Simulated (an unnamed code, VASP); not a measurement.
# Au in VASP and in the unnamed code

```
Au
1.0
     5.00434    2.88926    1.30926
    -5.00434    2.88926    1.30926
     0.00000   -5.77851    1.30926
Au
6
Cartesian
  1.1685 1.2785 1.5475
  -1.6915 0.3727 1.5475
  0.5230 -1.6512 1.5475
  -1.1685 -1.2785 2.3802
  1.6915 -0.3727 2.3802
  -0.5230 1.6512 2.3802
```

Alike in both runs: task single point; functional PBE; k mesh 6 × 6 × 6; occupations gaussian, width 0.1 eV; no spin polarisation.

```csv
,VASP,unnamed code
version,VASP 6.6.1,unnamed code
potentials or method,"VASP PAW PBE potentials, release 64 (Au_sv_GW)","scalar-relativistic, plane waves, PAW"
plane-wave cutoff (eV),540,420
valence electrons in the cell,114,114
```

|  | VASP | unnamed code | unnamed code less VASP |
| --- | --- | --- | --- |
| gap on the k mesh at the Fermi level (eV) | none | none | - |
| rms of the force components (eV/Å) | 25.288 | 24.502 | -0.7865 |

Atom by atom the forces differ by 0.787 eV/Å (rms over components). A gap of «none» marks a metal or a gap that the smearing closes. With one functional, cell and mesh, what is left measures potentials, basis and numerics.

Neither program's run includes spin-orbit coupling.
